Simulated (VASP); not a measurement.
# TaTeS in VASP: further runs

The runs below take TaTeS through single point, with PBE+D3(BJ).

Program: VASP 6.6.1. These are calculated values, not measurements. Logs are shortened: lines on timing, memory, paths and dates and some standing lists are left out, and cuts for length are marked.

## Step 1: The cell of the first run

The cell holds a slab with vacuum, 3 atoms: a = 3.948 Å, b = 3.948 Å, c = 32.000 Å, α = 90.00°, β = 90.00°, γ = 120.00°.

## Step 2: Single point, PBE+D3(BJ)

File INCAR:

```
SYSTEM = TaTeS
PREC = Accurate ; ENCUT = 400
EDIFF = 1E-6 ; ISMEAR = 0
SIGMA = 0.1 ; LREAL = .FALSE.
LASPH = .TRUE. ; NELM = 120
ALGO = Normal ; ISIF = 2
LWAVE = .FALSE. ; LCHARG = .FALSE.
LDIPOL = .TRUE. ; IDIPOL = 3
DIPOL = 0.5 0.5 0.500 ; GGA = PE
IVDW = 12 ; NBANDS = 18
GGA_COMPAT = .FALSE. ; NELMDL = -8
```

File KPOINTS:

```
regular mesh
0
G
  6 6 1
  0 0 0
```

File POSCAR:

```
TaTeS
1.0
    3.9479712000      0.0000000000      0.0000000000
   -1.9739856000      3.4190433526      0.0000000000
    0.0000000000      0.0000000000     32.0000000000
Ta S Te
1 1 1
Direct
    0.0000000000      0.0000000000      0.5000000000
    0.3333333333      0.6666666667      0.5523205538
    0.6666666667      0.3333333333      0.4476794462
```

Potentials or basis: VASP PAW PBE potentials, release 64 (Ta_pv, S, Te).

Launch:

```
> cat potpaw_PBE.64/Ta_pv/POTCAR potpaw_PBE.64/S/POTCAR potpaw_PBE.64/Te/POTCAR > POTCAR
> mpirun -np 1 vasp_std > vasp.out
```

OUTCAR:

```text
SYSTEM = TaTeS
   PREC = Accurate
   ENCUT = 400
   EDIFF = 1E-6
   ISMEAR = 0
   LREAL = .FALSE.
   LASPH = .TRUE.
   NELM = 120
   ISIF = 2
   GGA = PE
   IVDW = 12
   NELMDL = -8
 IVDW          = 12

 ion  position               nearest neighbor table
   1  0.000  0.000  0.500-   2 2.83   3 2.83   2 2.83   3 2.83   3 2.83   2 2.83
   2  0.333  0.667  0.552-   1 2.83   1 2.83   1 2.83
   3  0.667  0.333  0.448-   1 2.83   1 2.83   1 2.83

  LATTYP: Found a hexagonal cell.
 ALAT       =     3.9479712000
 C/A-ratio  =     8.1054289352

  Lattice vectors:

 A1 = (   3.9479712000,   0.0000000000,   0.0000000000)
 A2 = (  -1.9739856000,   3.4190433526,   0.0000000000)
 A3 = (   0.0000000000,   0.0000000000,  32.0000000000)

Analysis of symmetry for initial positions (statically):
=====================================================================
 Subroutine PRICEL returns:
 Original cell was already a primitive cell.

 Routine SETGRP: Setting up the symmetry group for a
 hexagonal supercell.

 Subroutine GETGRP returns: Found  6 space group operations
 (whereof  6 operations were pure point group operations)
 out of a pool of 24 trial point group operations.

The static configuration has the point symmetry C_3v.

Analysis of symmetry for dynamics (positions and initial velocities):
=====================================================================
 Subroutine PRICEL returns:
 Original cell was already a primitive cell.

 Routine SETGRP: Setting up the symmetry group for a
 hexagonal supercell.

 Subroutine GETGRP returns: Found  6 space group operations
 (whereof  6 operations were pure point group operations)
 out of a pool of 24 trial point group operations.

The dynamic configuration has the point symmetry C_3v.

 Subroutine INISYM returns: Found  6 space group operations
 (whereof  6 operations are pure point group operations),
 and found     1 'primitive' translations

----------------------------------------------------------------------------------------

                                     Primitive cell

  volume of cell :     431.9451

  direct lattice vectors                    reciprocal lattice vectors
     3.947971200  0.000000000  0.000000000     0.253294654  0.146239737  0.000000000
    -1.973985600  3.419043353  0.000000000     0.000000000  0.292479474  0.000000000
     0.000000000  0.000000000 32.000000000     0.000000000  0.000000000  0.031250000

  length of vectors
     3.947971200  3.947971200 32.000000000     0.292479474  0.292479474  0.031250000

  position of ions in fractional coordinates (direct lattice)
     0.000000000  0.000000000  0.500000000
     0.333333333  0.666666667  0.552320554
     0.666666667  0.333333333  0.447679446

  ion indices of the primitive-cell ions
   primitive index   ion index
                 1           1
                 2           2
                 3           3

----------------------------------------------------------------------------------------

 KPOINTS: regular mesh

Automatic generation of k-mesh.
 Grid dimensions read from file:
 generate k-points for:    6    6    1

 Generating k-lattice:

  Cartesian coordinates                     Fractional coordinates (reciprocal lattice)
     0.042215776  0.024373289  0.000000000     0.166666667  0.000000000  0.000000000
     0.000000000  0.048746579  0.000000000     0.000000000  0.166666667  0.000000000
     0.000000000  0.000000000  0.031250000     0.000000000  0.000000000  1.000000000

  Length of vectors
     0.048746579  0.048746579  0.031250000

  Shift w.r.t. Gamma in fractional coordinates (k-lattice)
     0.000000000  0.000000000  0.000000000

 Subroutine IBZKPT returns following result:
 ===========================================

 Found      7 irreducible k-points:

 Following reciprocal coordinates:
            Coordinates               Weight
  0.000000  0.000000  0.000000      1.000000
  0.166667  0.000000  0.000000      6.000000
  0.333333 -0.000000  0.000000      6.000000
  0.500000  0.000000  0.000000      3.000000
  0.166667  0.166667  0.000000      6.000000
  0.333333  0.166667  0.000000     12.000000
  0.333333  0.333333  0.000000      2.000000
   k-points           NKPTS =      7   k-points in BZ     NKDIM =      7   number of bands    NBANDS=     18
   number of dos      NEDOS =    301   number of ions     NIONS =      3
   total plane-waves  NPLWV = 164640
   dimension x,y,z NGX =    28 NGY =   28 NGZ =  210
   dimension x,y,z NGXF=    56 NGYF=   56 NGZF=  420
   ions per type =               1   1   1
   NGX,Y,Z   is equivalent  to a cutoff of  11.79, 11.79, 10.91 a.u.
   NGXF,Y,Z  is equivalent  to a cutoff of  23.58, 23.58, 21.82 a.u.
 SYSTEM =  TaTeS
   PREC   = accura    normal or accurate (medium, high low for compatibility)
   ISTART =      0    job   : 0-new  1-cont  2-samecut
   ICHARG =      2    charge: 1-file 2-atom 10-const
   ISPIN  =      1    spin polarized calculation?
   LNONCOLLINEAR =      F non collinear calculations
   LSORBIT =      F    spin-orbit coupling
   LASPH  =      T    aspherical Exc in radial PAW
   ENCUT  =  400.0 eV  29.40 Ry    5.42 a.u.   6.44  6.44 52.18*2*pi/ulx,y,z
   NELM   =    120;   NELMIN=  2; NELMDL= -8     # of ELM steps
   EDIFF  = 0.1E-05   stopping-criterion for ELM
   LREAL  =      F    real-space projection
   EDIFFG = 0.1E-04   stopping-criterion for IOM
   NSW    =      0    number of steps for IOM
   IBRION =     -1    ionic relax: 0-MD 1-quasi-New 2-CG
   NFREE  =      0    steps in history (QN), initial steepest desc. (CG)
   ISIF   =      2    stress and relaxation
   ISYM   =      2    0-nonsym 1-usesym 2-fastsym
   POTIM  = 0.5000    time-step for ionic-motion
   TEBEG  =    0.0;   TEEND  =   0.0 temperature during run
   PSTRESS=    0.0 pullay stress
   NELECT =      23.0000    total number of electrons
   NUPDOWN=      -1.0000    fix difference up-down
   EMIN   =  10.00;   EMAX   =-10.00  energy-range for DOS
   EFERMI =   0.00;   METHOD = LEGACY
   ISMEAR =     0;   SIGMA  =   0.10  broadening in eV -4-tet -1-fermi 0-gaus
   EFERMI_NEDOS =   21; number of points for ismear=-14 and -15
   IALGO  =     38    algorithm
   IMIX   =      4    mixing-type and parameters
     AMIX     =   0.40;   BMIX     =  1.00
     AMIX_MAG =   1.60;   BMIX_MAG =  1.00
  volume/ion in A,a.u.               =     143.98       971.64
  Fermi-wavevector in a.u.,A,eV,Ry     =   0.615897  1.163876  5.161082  0.379329
  Thomas-Fermi vector in A             =   1.673431
   LORBIT       =      0    0 simple, 1 ext, 2 COOP (PROOUT), +10 PAW based schemes
   GGA     = PE    functional components
   LHFCALC =     F    Hartree Fock is set to
   AEXX    =    0.0000 exact exchange contribution
   IVDW    =    12    specifies the selected vdW correction
   LEPSILON=     F    determine dielectric tensor
   LRPA    =     F    only Hartree local field effects (RPA)
 non-spin polarized calculation
 Gauss-broadening in eV      SIGMA  =   0.10
  energy-cutoff  :      400.00
  volume of cell :      431.95
 maximum number of plane-waves:      7913
 NGX is ok and might be reduce to    28
   NGX = 13   NGY = 13   NGZ =105

 number of electron      23.0000005 magnetization

 dipolmoment           0.000000      0.000000      0.100208 electrons x Angstroem

 Free energy of the ion-electron system (eV)
  ---------------------------------------------------
  ext. energy  EPLUGINS =         0.00000000
  ---------------------------------------------------
  free energy    TOTEN  =       -19.62081624 eV

  energy without entropy =      -19.61120446  energy(sigma->0) =      -19.61601035

 E-fermi :  -3.1661     XC(G=0):  -2.1961

 val. band max:       -3.2864375000   @ k =   0.0000   0.0000   0.0000
 cond. band min:      -3.0727790811   @ k =   0.1667   0.1667   0.0000
 fundamental gap:      0.2136584188
 Fermi energy:        -3.1661199607

 k-point     1 :       0.0000    0.0000    0.0000
  band No.  band energies     occupation
      1     -39.1229      2.00000
      2     -39.1229      2.00000
      3     -38.9965      2.00000
      4     -15.7723      2.00000
      5     -14.8643      2.00000
      6      -7.9019      2.00000
      7      -6.0909      2.00000
      8      -6.0909      2.00000
      9      -4.8478      2.00000
     10      -3.8156      2.00000
     11      -3.8156      2.00000
     12      -3.2864      1.91116
     13      -3.2864      1.91116
     14      -2.9138      0.00036
     15      -0.0878      0.00000
     16      -0.0878      0.00000
     17      -0.0013      0.00000
     18       1.0740      0.00000

 k-point     2 :       0.1667    0.0000    0.0000
  band No.  band energies     occupation
      1     -39.1327      2.00000
      2     -39.1252      2.00000
      3     -38.9947      2.00000
      4     -15.5752      2.00000
      5     -14.7818      2.00000
      6      -7.6315      2.00000
      7      -6.5936      2.00000
      8      -6.0007      2.00000
      9      -5.3432      2.00000
     10      -4.5794      2.00000
     11      -4.4931      2.00000
     12      -3.3479      1.98984
     13      -2.6398      0.00000
     14      -2.3406      0.00000
     15      -0.8431      0.00000
     16      -0.2187      0.00000
     17       0.7288      0.00000
     18       1.5320      0.00000

 k-point     3 :       0.3333   -0.0000    0.0000
  band No.  band energies     occupation
      1     -39.1523      2.00000
      2     -39.1300      2.00000
      3     -38.9910      2.00000
      4     -15.2065      2.00000
      5     -14.5082      2.00000
      6      -7.7726      2.00000
      7      -6.9717      2.00000
      8      -6.2619      2.00000
      9      -5.9718      2.00000
     10      -5.0029      2.00000
     11      -4.8845      2.00000
     12      -3.6847      2.00000
     13      -2.2814      0.00000
     14      -1.9933      0.00000
     15      -0.4921      0.00000
     16      -0.1602      0.00000
     17       0.8915      0.00000
     18       1.6998      0.00000

 k-point     4 :       0.5000    0.0000    0.0000
  band No.  band energies     occupation
      1     -39.1620      2.00000
      2     -39.1323      2.00000
      3     -38.9892      2.00000
      4     -15.0646      2.00000
      5     -14.2648      2.00000
      6      -8.4548      2.00000
      7      -6.8147      2.00000
      8      -6.1534      2.00000
      9      -6.0553      2.00000
     10      -5.3332      2.00000
     11      -4.8837      2.00000
     12      -3.8000      2.00000
     13      -2.2163      0.00000
     14      -2.0428      0.00000
     15      -0.0464      0.00000
     16      -0.0203      0.00000
     17       0.4285      0.00000
     18       1.4249      0.00000

 k-point     5 :       0.1667    0.1667    0.0000
  band No.  band energies     occupation
      1     -39.1455      2.00000
      2     -39.1306      2.00000
      3     -38.9919      2.00000
      4     -15.2905      2.00000
      5     -14.6000      2.00000
      6      -7.3478      2.00000
      7      -7.0394      2.00000
      8      -6.2572      2.00000
      9      -5.9005      2.00000
     10      -5.4188      2.00000
     11      -4.7174      2.00000
     12      -3.0728      0.18682
     13      -2.6251      0.00000
     14      -1.9844      0.00000
     15      -0.8514      0.00000
     16      -0.4086      0.00000
     17       1.5139      0.00000
     18       1.8975      0.00000

 k-point     6 :       0.3333    0.1667    0.0000
  band No.  band energies     occupation
      1     -39.1570      2.00000
      2     -39.1373      2.00000
      3     -38.9891      2.00000
      4     -15.0621      2.00000
      5     -14.2797      2.00000
      6      -8.0587      2.00000
      7      -6.8862      2.00000
      8      -6.3291      2.00000
      9      -6.0324      2.00000
     10      -5.7732      2.00000
     11      -5.3064      2.00000
     12      -3.0474      0.09311
     13      -2.2934      0.00000
     14      -2.1146      0.00000
     15      -0.7128      0.00000
     16       0.0972      0.00000
     17       0.9711      0.00000
     18       2.3043      0.00000

 k-point     7 :       0.3333    0.3333    0.0000
  band No.  band energies     occupation
      1     -39.1516      2.00000
      2     -39.1488      2.00000
      3     -38.9882      2.00000
      4     -15.0008      2.00000
      5     -14.1433      2.00000
      6      -7.6953      2.00000
      7      -7.4038      2.00000
      8      -6.6556      2.00000
      9      -5.8480      2.00000
     10      -5.8256      2.00000
     11      -5.7770      2.00000
     12      -2.7057      0.00000
     13      -2.2785      0.00000
     14      -2.1880      0.00000
     15      -0.7121      0.00000
     16      -0.0486      0.00000
     17       1.1369      0.00000
     18       2.5246      0.00000

------------------------ aborting loop because EDIFF is reached ----------------------------------------

 vacuum level on the upper side and lower side of the slab       (xc-potential included)         0.653        -0.665

 Edisp (eV)   -0.76294

 E8    (eV) :    -0.3708

  FORCE on cell =-STRESS in cart. coord.  units (eV):
  Direction    XX          YY          ZZ          XY          YZ          ZX
  --------------------------------------------------------------------------------------
  -------------------------------------------------------------------------------------
  Total      -7.72416    -7.72416    -4.98408     0.00000    -0.00000     0.00000
  in kB     -28.65055   -28.65055   -18.48701     0.00000    -0.00000     0.00000
  external pressure =      -25.26 kB  Pullay stress =        0.00 kB

 VOLUME and BASIS-vectors are now :
 -----------------------------------------------------------------------------
  energy-cutoff  :      400.00
  volume of cell :      431.95
      direct lattice vectors                 reciprocal lattice vectors
     3.947971200  0.000000000  0.000000000     0.253294654  0.146239737  0.000000000
    -1.973985600  3.419043353  0.000000000     0.000000000  0.292479474  0.000000000
     0.000000000  0.000000000 32.000000000     0.000000000  0.000000000  0.031250000

 POSITION                                       TOTAL-FORCE (eV/Angst)
 -----------------------------------------------------------------------------------
      0.00000      0.00000     16.00000         0.000000      0.000000      2.966196
     -0.00000      2.27936     17.67426        -0.000000      0.000000     -2.966326
      1.97399      1.13968     14.32574         0.000000     -0.000000      0.000130
 -----------------------------------------------------------------------------------
    total drift:                               -0.000000      0.000000     -0.000064

  FREE ENERGIE OF THE ION-ELECTRON SYSTEM (eV)
  ---------------------------------------------------
  free  energy   TOTEN  =       -20.3837592010 eV

  energy  without entropy=      -20.3741474246  energy(sigma->0) =      -20.37895331

 vacuum level on the upper side and lower side of the slab         2.474         1.131
```

It took 1.7 min on 1 thread of Intel Xeon (Emerald Rapids), shared host; peak memory 0.43 GiB.

What came out:

- Free energy: -20.3838 eV
- Largest force: 2.966 eV/Å
- Band gap on the k mesh: zero (an odd number of electrons rules out a gap without spin polarisation)
- Dispersion energy per atom: -0.254 eV

Forces on the atoms (eV/Å):
```
Ta   0.000  0.000  2.966
S    0.000  0.000 -2.966
Te   0.000  0.000  0.000
```

Levels at points of the mesh, in eV from the Fermi level:
```
           k point  band 10  band 11  band 12  band 13  band 14  band 15
(0.00, 0.00, 0.00)    -0.65    -0.65    -0.12    -0.12     0.25     3.08
(0.50, 0.00, 0.00)    -2.17    -1.72    -0.63     0.95     1.12     3.12
```

Caveat: spin-orbit coupling is left out, which moves the levels of the heavy elements; an odd number of electrons without spin polarisation forces a metal; a magnetic or distorted state may lie lower.

## Step 3: Single point, PBE+D3(BJ)

This run uses another cell than the first one.

File INCAR:

```
PREC = Accurate
ENCUT = 400
EDIFF = 1E-6
ISMEAR = 0
SIGMA = 0.1
LREAL = False
LASPH = True
NELM = 120
ALGO = Normal
ISIF = 2
LWAVE = False
LCHARG = False
LDIPOL = True
IDIPOL = 3
DIPOL = 0.5 0.5 0.500
GGA = PE
IVDW = 12
NBANDS = 18
GGA_COMPAT = False
NELMDL = -8
```

File KPOINTS:

```
regular mesh
0
Gamma
  15 15 1
```

File POSCAR:

```
TaTeS
1.0
    3.4893965495      0.0000000000      0.0000000000
   -1.7446982748      3.0219060558      0.0000000000
    0.0000000000      0.0000000000     32.0000000000
Ta S Te
1 1 1
Direct
    0.0000000000      0.0000000000      0.5054800764
    0.3333333333      0.6666666667      0.5499814731
    0.6666666667      0.3333333333      0.4445384506
```

Potentials or basis: VASP PAW PBE potentials, release 64 (Ta_pv, S, Te).

Launch:

```
> cat potpaw_PBE.64/Ta_pv/POTCAR potpaw_PBE.64/S/POTCAR potpaw_PBE.64/Te/POTCAR > POTCAR
> mpirun -np 1 vasp_std > vasp.out
```

Wall time 3.6 min (1 thread of Intel Xeon 8481C, shared host); peak memory 0.42 GiB.

It converged, with:

- Free energy: -21.9624 eV
- Largest force: 0.059 eV/Å
- Band gap on the k mesh: zero (an odd number of electrons rules out a gap without spin polarisation)
- Dispersion energy per atom: -0.328 eV

Forces on the atoms (eV/Å):
```
Ta   0.000  0.000  0.042
S    0.000  0.000 -0.059
Te   0.000  0.000  0.017
```

Levels at points of the mesh, in eV from the Fermi level:
```csv
k point,band 8,band 9,band 10,band 11,band 12,band 13,band 14,band 15
"(0.00, 0.00, 0.00)",-3.51,-2.93,0.15,0.15,0.36,0.70,0.70,3.35
```

Caveat: spin-orbit coupling is left out, which moves the levels of the heavy elements; an odd number of electrons without spin polarisation forces a metal; a magnetic or distorted state may lie lower.

The gap in the log of VASP goes by the Fermi energy; the results here count the filled bands.